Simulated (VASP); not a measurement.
SnO: single point with PBE+D3(BJ)

SnO:

```xyz
4
Lattice="3.8308 0.0217 -0.0098 -0.0236 3.8325 0.0297 0.0117 -0.0417 4.7745" Properties=species:S:1:pos:R:3 pbc="T T T"
Sn    1.9596   -0.0531    1.1698
Sn    0.0382    1.8289    3.6396
O     0.0411   -0.0548    0.0120
O     1.9448    1.8720    0.0229
```

```json
{"Program": "VASP 6.6.1", "Task": "single point", "Functional": "PBE", "Dispersion": "D3(BJ)", "Potentials or basis": "VASP PAW PBE potentials, release 64 (Sn_d, O)", "Cutoff": "600 eV", "k mesh": "6 × 6 × 4", "Occupations": "gaussian, width 0.1 eV", "Spin": "no spin polarisation", "Dipole correction": "no", "Further INCAR settings": "ALGO = Normal; EDIFF = 1e-06; NBANDS = 28"}
```

The pressure is 0.1 GPa, the largest force is 0.078 eV/Å and the band gap on the k mesh is zero (bands 20 and 21 overlap by 0.01 eV). The dispersion energy per atom is -0.235 eV.

Forces in eV/Å, atoms in the order of the input:
```
Sn   0.000 -0.002  0.078
Sn  -0.001  0.001 -0.078
O    0.000  0.000  0.000
O    0.000  0.001  0.000
```

Stress tensor (GPa, compression positive):
```
 0.12  0.04  0.01
 0.04  0.12  0.03
 0.01  0.03 -0.02
```

Levels at points of the mesh, in eV from the Fermi level:
| k point | band 17 | band 18 | band 19 | band 20 | band 21 | band 22 | band 23 | band 24 |
| --- | --- | --- | --- | --- | --- | --- | --- | --- |
| (0.00, 0.00, 0.00) | -3.35 | -3.05 | -3.04 | 0.01 | 2.17 | 4.53 | 4.54 | 4.66 |
| (0.50, 0.00, 0.00) | -4.69 | -4.69 | -2.68 | -2.68 | 3.27 | 3.27 | 5.81 | 5.81 |
| (0.00, 0.50, 0.00) | -4.69 | -4.69 | -2.69 | -2.68 | 3.27 | 3.28 | 5.80 | 5.82 |
| (0.50, 0.50, 0.00) | -2.40 | -2.39 | -1.87 | -1.87 | 0.00 | 0.00 | 4.53 | 4.53 |
| (0.00, 0.00, 0.50) | -3.06 | -3.06 | -3.02 | -2.11 | 1.75 | 2.83 | 2.84 | 3.59 |
| (0.50, 0.00, 0.50) | -4.64 | -4.64 | -1.69 | -1.68 | 2.68 | 2.68 | 5.29 | 5.29 |
| (0.00, 0.50, 0.50) | -4.64 | -4.64 | -1.69 | -1.68 | 2.67 | 2.68 | 5.29 | 5.30 |
| (0.50, 0.50, 0.50) | -2.73 | -2.73 | -2.40 | -2.39 | 2.32 | 2.33 | 4.20 | 4.20 |

Run time: 95 s on 1 thread of Oxide Virtual Turin-like Processor (shared host), peak memory 0.27 GiB.

Caveat: semilocal functionals underestimate gaps, and a narrow one can read as zero; spin-orbit coupling is left out, which moves the levels of the heavy elements.
